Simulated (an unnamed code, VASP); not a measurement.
**Two plane-wave programs on Hf3ZrSe8**

```xyz
12
Lattice="-6.5359 0.0004 0.0587 0.0629 -0.0171 -7.1236 0.0010 -7.6113 -0.0186" Properties=species:S:1:pos:R:3 pbc="T T T"
Zr   -3.2654    0.0641    0.0326
Hf   -6.5350   -1.9371    0.0565
Hf   -3.2663   -3.7487    0.0159
Hf   -6.5339   -5.7378    0.0438
Se   -2.1007   -1.9588   -5.5330
Se   -5.3702   -3.8221   -5.5137
Se   -2.0956   -5.7340   -5.5392
Se   -5.3905   -0.0140   -5.4998
Se   -1.0857    0.0103   -1.5634
Se   -4.3743   -1.9295   -1.5417
Se   -1.1008   -3.7957   -1.5718
Se   -4.3766   -5.7134   -1.5536
```

Change from the starting cell: cell x1, atoms moved at random (sigma 0.05 Å) and cell strained at random (1.5 %), then relaxed without symmetry.

Alike in both runs: functional PBE; k mesh 2 × 2 × 2; occupations gaussian, width 0.1 eV; no spin polarisation.

The unnamed code relaxed the structure, and its values are those at the end. VASP's run is a single point on that final structure, the one shown.

|  | VASP | unnamed code |
| --- | --- | --- |
| version | VASP 6.6.1 | unnamed code |
| potentials or method | VASP PAW PBE potentials, release 64 (Zr_sv, Hf_pv, Se), cutoff 500 eV | scalar-relativistic, plane waves, PAW |
| valence electrons in the cell | 90 | 218 |

```tsv
	VASP	unnamed code	unnamed code less VASP
gap on the k mesh at the Fermi level (eV)	0.50	0.50	-0.005
least direct gap on the mesh (eV)	0.62	0.62	-0.005
pressure (GPa)	-0.1	0.0	+0.19
rms of the force components (eV/Å)	0.021	0.006	-0.0146
```

VASP's potentials hold 90 valence electrons a cell and the unnamed code's 218, so a difference there can come from the potentials and not from the codes.

The k mesh is coarse, so the values compare programs but aren't converged. Neither program's run includes spin-orbit coupling.

How long it took:

|  | unnamed code | VASP |
| --- | --- | --- |
| wall time | 23 s | not given |
| run on | 4 threads | 1 core |
| processor | Intel Xeon 6975P-C (Granite Rapids) | AMD EPYC 7R13 |
| launch command | `dft run input.yaml --threads 4 --pin off --max-ram 8192MiB --backend cpu --events-out ev --progress --plain --runs-dir out` | `mpirun -np 1 vasp_std > vasp.out` |

Each time is that of a single run on a shared host, so it is rough. The unnamed code's time covers its whole relaxation, of 6 steps. The unnamed code was a development build. These times show the scale of the cost.
